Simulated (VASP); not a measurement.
Write the native input for VASP 6.6.1 that does the following.

```yaml
Task: single point
Functional: LDA
Potentials_or_basis: VASP PAW LDA potentials, release 64 (Tl_d, Bi_d)
Cutoff: 500 eV
k_mesh: 6 × 6 × 6
Occupations: gaussian, width 0.15 eV
Spin: no spin polarisation
Dipole_correction: no
Further_INCAR_settings: ALGO = Normal; EDIFF = 1e-06; NBANDS = 21
```

The structure of TlBi lies in POSCAR:

```
TlBi
1.0
    3.9917090000      0.0000000000      0.0000000000
    0.0000000000      3.9917090000      0.0000000000
    0.0000000000      0.0000000000      3.9917090000
Tl Bi
1 1
Direct
    0.0000000000      0.0000000000      0.0000000000
    0.5000000000      0.5000000000      0.5000000000
```

One way to write it, as run:

INCAR

```
SYSTEM = TlBi
PREC     = Accurate       ! precision mode
ENCUT    = 500            ! plane-wave cutoff, eV
EDIFF    = 1E-6           ! SCF threshold, eV
ISMEAR   = 0              ! smearing method
SIGMA    = 0.15           ! smearing width, eV
LREAL    = .FALSE.        ! projectors in reciprocal space
LASPH    = .TRUE.         ! aspherical terms in the spheres
NELM     = 120            ! most SCF steps
ALGO     = Normal         ! electronic algorithm
ISIF     = 2              ! what is computed and relaxed
LWAVE    = .FALSE.        ! write WAVECAR
LCHARG   = .TRUE.         ! write CHGCAR
GGA      = CA             ! functional
LELF     = .TRUE.         ! ELF
LVHAR    = .TRUE.       
NBANDS   = 21             ! bands
GGA_COMPAT= .FALSE.
```

KPOINTS

```
Automatic mesh
0
G
  6 6 6
  0 0 0
```

Potentials or basis: VASP PAW LDA potentials, release 64 (Tl_d, Bi_d).

Launch:

```sh
$ cat potpaw_LDA.64/Tl_d/POTCAR potpaw_LDA.64/Bi_d/POTCAR > POTCAR
$ mpirun -np 1 vasp_std > vasp.out
```

Results of the run:

```yaml
Pressure: -4.4 GPa
Band_gap_on_the_k_mesh: zero (bands 14 and 15 overlap by 2.88 eV)
```

Caveat: the cell stands under tension; spin-orbit coupling is left out, which moves the levels of the heavy elements.

Wall time 9.8 s on 1 thread of Intel Xeon 8481C (shared host), peak memory 0.16 GiB.
